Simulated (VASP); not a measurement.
The system is InGaN2.

```
In Ga N
1.0
     3.39929    0.00000    0.00000
    -1.69964    2.94387    0.00000
     0.00000    0.00000    5.55161
In Ga N
1 1 2
Direct
  0.00000 0.00000 0.99840
  0.66667 0.33333 0.49536
  0.66667 0.33333 0.14562
  0.00000 0.00000 0.60222
```

* Program: VASP 6.6.1
* Task: relaxation of cell and atoms
* Functional: PBEsol
* Potentials or basis: VASP PAW PBE potentials, release 64 (In_d, Ga_d, N)
* Cutoff: 600 eV
* k mesh: 12 × 12 × 6
* Occupations: gaussian, width 0.01 eV
* Spin: no spin polarisation

At the start: pressure -5.2 GPa; volume 13.89 Å³/atom.

Q: How do energy, volume and symmetry change on relaxing?

A: Over 11 steps the energy falls by 8.4 meV/atom and the volume is 13.39 Å³/atom (-3.6 %); space group P3m1 (No. 156, to 0.1 Å) before and after.

Step by step:
```tsv
step	energy change (eV)	largest force (eV/Å)	pressure (GPa)	volume (Å³)
1	0.0000	0.0395	-5.21	55.56
2	-0.0083	0.2374	5.09	52.00
3	-0.0330	0.1171	-0.03	53.60
4	-0.0330	0.1200	0.08	53.57
5	-0.0336	0.0448	0.11	53.53
6	-0.0336	0.0453	0.10	53.52
7	-0.0337	0.0108	-0.09	53.58
8	-0.0337	0.0112	-0.09	53.58
9	-0.0338	0.0075	0.01	53.55
10	-0.0338	0.0079	0.01	53.55
11	-0.0338	0.0019	0.00	53.55
```

Final structure:
```
In Ga N
1.0
     3.35314    0.00000    0.00000
    -1.67657    2.90391    0.00000
     0.00000    0.00000    5.49932
In Ga N
1 1 2
Direct
  0.00000 0.00000 0.99713
  0.66667 0.33333 0.49577
  0.66667 0.33333 0.14623
  0.00000 0.00000 0.60247
```

Caveat: the PAW data sets were made with another functional, which shifts forces and pressure a little.

The PBEsol cell relaxation behind this (4 atoms in its input) took 14 min on one MPI rank of Intel Xeon 8259CL. Command: `mpirun -np 1 vasp_std > vasp.out`. The host was shared with other jobs.
